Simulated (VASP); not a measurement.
Wanted: the native input for a VASP 6.6.1 run.

```
Task                   : single point
Functional             : r2SCAN
Potentials or basis    : VASP PAW PBE potentials, release 64 (Os, F)
Cutoff                 : 520 eV
k mesh                 : 12 × 12 × 1
Occupations            : fermi-dirac, width 0.02 eV
Spin                   : no spin polarisation
Dipole correction      : yes
Further INCAR settings : ALGO = Normal; EDIFF = 1e-07; NBANDS = 18
```

System: OsF2, a slab with vacuum.

```xyz
3
Lattice="2.6214 0.0000 0.0000 -1.3107 2.2702 0.0000 0.0000 0.0000 30.7518" Properties=species:S:1:pos:R:3 pbc="T T T"
Os    0.0000    1.5135    9.0000
F     1.3107    0.7567   10.7168
F     1.3107    0.7567    7.2832
```

These files were run (other wordings do the same):

POSCAR

```
OsF2
1.0
    2.6214149637      0.0000000000      0.0000000000
   -1.3107074818      2.2702119524      0.0000000000
    0.0000000000      0.0000000000     30.7517640348
Os F
1 2
Direct
    0.3333333333      0.6666666667      0.2926661375
    0.6666666667      0.3333333333      0.3484942638
    0.6666666667      0.3333333333      0.2368380112
```

INCAR.step1

```
SYSTEM = OsF2
  PREC = Accurate
  ENCUT = 520
  ISMEAR = -1
  SIGMA = 0.02
  LREAL = .FALSE.
  LASPH = .TRUE.
  NELM = 100
  LDIPOL = .TRUE.
  IDIPOL = 3
  DIPOL = 0.5 0.5 0.293
  NBANDS = 18
  GGA = PE
  ALGO = Normal
  EDIFF = 1E-4
  LWAVE = .TRUE.
  LCHARG = .FALSE.
```

INCAR.step2

```
SYSTEM = OsF2
  PREC = Accurate
  ENCUT = 520
  EDIFF = 1E-7
  ISMEAR = -1
  SIGMA = 0.02
  LREAL = .FALSE.
  LASPH = .TRUE.
  NELM = 100
  ALGO = Normal
  ISIF = 2
  LWAVE = .FALSE.
  LCHARG = .FALSE.
  LDIPOL = .TRUE.
  IDIPOL = 3
  DIPOL = 0.5 0.5 0.293
  METAGGA = R2SCAN
  LMIXTAU = .TRUE.
  NBANDS = 18
  ISTART = 1
```

KPOINTS

```
regular mesh
0
G
  12 12 1
  0 0 0
```

Potentials or basis: VASP PAW PBE potentials, release 64 (Os, F).

The run is started by

```bash
$ cat potpaw_PBE.64/Os/POTCAR potpaw_PBE.64/F/POTCAR > POTCAR
$ cp INCAR.step1 INCAR
$ mpirun -np 1 vasp_std > vasp.out
$ cp INCAR.step2 INCAR
$ mpirun -np 1 vasp_std > vasp.out
```

It gave:

```
Largest force          : 0.090 eV/Å
Band gap on the k mesh : zero (bands 11 and 12 overlap by 0.86 eV)
```

Caveat: the PAW data sets were made with another functional, which shifts forces and pressure a little; spin-orbit coupling is left out, which moves the levels of the heavy elements.

Wall time 8.4 min on 1 thread of Oxide Virtual Turin-like Processor (shared host), peak memory 0.33 GiB.
